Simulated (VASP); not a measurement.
# NbC (Niobocarbide) (Fm-3m) in VASP: notebook, part 2 of 2

VASP 6.6.1. Earlier steps stand in the parts before.

## Step 3: Single point, PBE

INCAR reads:

```
ALGO = Normal
EDIFF = 1E-6
ENCUT = 600
GGA = PE
GGA_COMPAT = F
ISIF = 2
ISMEAR = 0
LASPH = T
LCHARG = T
LELF = T
LREAL = F
LVHAR = T
LWAVE = F
NBANDS = 16
NELM = 120
PREC = Accurate
SIGMA = 0.03
```

KPOINTS reads:

```
k-points
0
Gamma
  10 10 10
```

POSCAR reads:

```
NbC
1.0
    0.0000000000      2.2345500000      2.2345500000
    2.2345500000      0.0000000000      2.2345500000
    2.2345500000      2.2345500000      0.0000000000
Nb C
1 1
Direct
    0.0000000000      0.0000000000      0.0000000000
    0.5000000000      0.5000000000      0.5000000000
```

Potentials or basis: VASP PAW PBE potentials, release 64 (Nb_sv, C).

The run is started by

```bash
$ cat potpaw_PBE.64/Nb_sv/POTCAR potpaw_PBE.64/C/POTCAR > POTCAR
$ mpirun -np 1 vasp_std > vasp.out
```

OUTCAR:

```text
EDIFF = 1E-6
   ENCUT = 600
   GGA = PE
   ISIF = 2
   ISMEAR = 0
   LASPH = T
   LREAL = F
   NELM = 120
   PREC = Accurate

 ion  position               nearest neighbor table
   1  0.000  0.000  0.000-   2 2.23   2 2.23   2 2.23   2 2.23   2 2.23   2 2.23
   2  0.500  0.500  0.500-   1 2.23   1 2.23   1 2.23   1 2.23   1 2.23   1 2.23

  LATTYP: Found a face centered cubic cell.
 ALAT       =     4.4691000000

  Lattice vectors:

 A1 = (   0.0000000000,   2.2345500000,   2.2345500000)
 A2 = (   2.2345500000,   0.0000000000,   2.2345500000)
 A3 = (   2.2345500000,   2.2345500000,   0.0000000000)

Analysis of symmetry for initial positions (statically):
=====================================================================
 Subroutine PRICEL returns:
 Original cell was already a primitive cell.

 Routine SETGRP: Setting up the symmetry group for a
 face centered cubic supercell.

 Subroutine GETGRP returns: Found 48 space group operations
 (whereof 48 operations were pure point group operations)
 out of a pool of 48 trial point group operations.

The static configuration has the point symmetry O_h .

Analysis of symmetry for dynamics (positions and initial velocities):
=====================================================================
 Subroutine PRICEL returns:
 Original cell was already a primitive cell.

 Routine SETGRP: Setting up the symmetry group for a
 face centered cubic supercell.

 Subroutine GETGRP returns: Found 48 space group operations
 (whereof 48 operations were pure point group operations)
 out of a pool of 48 trial point group operations.

The dynamic configuration has the point symmetry O_h .

 Subroutine INISYM returns: Found 48 space group operations
 (whereof 48 operations are pure point group operations),
 and found     1 'primitive' translations

----------------------------------------------------------------------------------------
[... 106 lines left out ...]
   EMIN   =  10.00;   EMAX   =-10.00  energy-range for DOS
   EFERMI =   0.00;   METHOD = LEGACY
   ISMEAR =     0;   SIGMA  =   0.03  broadening in eV -4-tet -1-fermi 0-gaus
   EFERMI_NEDOS =   21; number of points for ismear=-14 and -15
   IALGO  =     38    algorithm
   IMIX   =      4    mixing-type and parameters
     AMIX     =   0.40;   BMIX     =  1.00
     AMIX_MAG =   1.60;   BMIX_MAG =  1.00
  volume/ion in A,a.u.               =      11.16        75.30
  Fermi-wavevector in a.u.,A,eV,Ry     =   1.495172  2.825465 30.416346  2.235538
  Thomas-Fermi vector in A             =   2.607351
   LORBIT       =      0    0 simple, 1 ext, 2 COOP (PROOUT), +10 PAW based schemes
   GGA     = PE    functional components
   LHFCALC =     F    Hartree Fock is set to
   AEXX    =    0.0000 exact exchange contribution
   IVDW    =     0    specifies the selected vdW correction
   LEPSILON=     F    determine dielectric tensor
   LRPA    =     F    only Hartree local field effects (RPA)
 non-spin polarized calculation
 Gauss-broadening in eV      SIGMA  =   0.03
  energy-cutoff  :      600.00
  volume of cell :       22.32
 maximum number of plane-waves:       757
 NGX is ok and might be reduce to    28
   NGX = 13   NGY = 13   NGZ = 13

 number of electron      17.0000001 magnetization

 Free energy of the ion-electron system (eV)
  ---------------------------------------------------
  ext. energy  EPLUGINS =         0.00000000
  ---------------------------------------------------
  free energy    TOTEN  =       -20.55502593 eV

  energy without entropy =      -20.55460570  energy(sigma->0) =      -20.55481581

 E-fermi :  12.4320     XC(G=0): -13.0888

 val. band max:       12.4075527843   @ k =  -0.4000   0.4000   0.1000
 cond. band min:      12.6835666073   @ k =  -0.2000   0.2000   0.0000
 fundamental gap:      0.2760138230
 Fermi energy:        12.4319769747

 k-point     1 :       0.0000    0.0000    0.0000
  band No.  band energies     occupation
      1     -43.1833      2.00000
      2     -18.8888      2.00000
      3     -18.8888      2.00000
      4     -18.8888      2.00000
      5      -0.8689      2.00000
      6      11.2725      2.00000
[... 433 lines left out ...]
      3     -19.1331      2.00000
      4     -19.1072      2.00000
      5       0.8614      2.00000
      6       7.3785      2.00000
[... 8 lines left out ...]
     15      25.2619      0.00000
     16      27.9814      0.00000

 [... further k-points ...]
[... 5 lines left out ...]
  --------------------------------------------------------------------------------------
  -------------------------------------------------------------------------------------
  Total        0.3497701      0.3497701      0.3497701     -0.0000000     -0.0000000      0.0000000
  in kB       25.1126764     25.1126764     25.1126764     -0.0000000     -0.0000000      0.0000000
  external PRESSURE =      25.1126764 kB  Pullay stress =       0.0000000 kB

 VOLUME and BASIS-vectors are now :
 -----------------------------------------------------------------------------
  energy-cutoff  :      600.00
  volume of cell :       22.32
      direct lattice vectors                 reciprocal lattice vectors
     0.000000000  2.234550000  2.234550000    -0.223758699  0.223758699  0.223758699
     2.234550000  0.000000000  2.234550000     0.223758699 -0.223758699  0.223758699
     2.234550000  2.234550000  0.000000000     0.223758699  0.223758699 -0.223758699

 POSITION                                       TOTAL-FORCE (eV/Angst)
 -----------------------------------------------------------------------------------
      0.00000      0.00000      0.00000        -0.000000      0.000000     -0.000000
      2.23455      2.23455      2.23455         0.000000     -0.000000      0.000000
 -----------------------------------------------------------------------------------
    total drift:                               -0.000000      0.000000      0.000000

  FREE ENERGIE OF THE ION-ELECTRON SYSTEM (eV)
  ---------------------------------------------------
  free  energy   TOTEN  =       -20.5550259287 eV

  energy  without entropy=      -20.5546056959  energy(sigma->0) =      -20.55481581
```

OSZICAR:

```text
N       E                     dE             d eps       ncg     rms          rms(c)
DAV:   1     0.151179075234E+03    0.15118E+03   -0.94688E+03  1504   0.118E+03
DAV:   2    -0.172304825703E+02   -0.16841E+03   -0.15957E+03  1760   0.395E+02
DAV:   3    -0.239362925102E+02   -0.67058E+01   -0.65292E+01  2168   0.707E+01
DAV:   4    -0.243078948546E+02   -0.37160E+00   -0.37114E+00  2072   0.151E+01
DAV:   5    -0.243155057432E+02   -0.76109E-02   -0.76093E-02  2104   0.202E+00    0.130E+01
DAV:   6    -0.206646614483E+02    0.36508E+01   -0.77815E+00  2368   0.290E+01    0.362E+00
DAV:   7    -0.205627255781E+02    0.10194E+00   -0.54336E-01  1912   0.726E+00    0.241E+00
DAV:   8    -0.205658006584E+02   -0.30751E-02   -0.14912E-01  2520   0.397E+00    0.159E+00
DAV:   9    -0.205546692777E+02    0.11131E-01   -0.24796E-02  2176   0.167E+00    0.199E-01
DAV:  10    -0.205550556303E+02   -0.38635E-03   -0.96975E-04  1800   0.337E-01    0.844E-02
DAV:  11    -0.205550264664E+02    0.29164E-04   -0.54573E-05  2152   0.790E-02    0.243E-02
DAV:  12    -0.205550259287E+02    0.53776E-06   -0.58529E-06  1856   0.214E-02
   1 F= -.20555026E+02 E0= -.20554816E+02  d E =-.420233E-03
```

Wall time 11 s (1 thread of Intel Xeon 6975P-C (Granite Rapids), shared host); peak memory 0.17 GiB.

What came out:

- Free energy: -20.5550 eV
- Pressure: 2.5 GPa

Levels at points of the mesh, in eV from the Fermi level:
```csv
k point,band 6,band 7,band 8,band 9,band 10,band 11,band 12,band 13
"(0.00, 0.00, 0.00)",-1.16,-1.16,-1.16,-0.07,-0.07,-0.07,0.50,0.50
"(0.50, 0.00, 0.00)",-7.41,-4.97,-4.97,2.29,2.29,3.72,5.94,9.08
"(0.50, 0.50, 0.00)",-4.02,-3.70,-1.16,-1.16,2.14,3.38,3.38,6.62
```
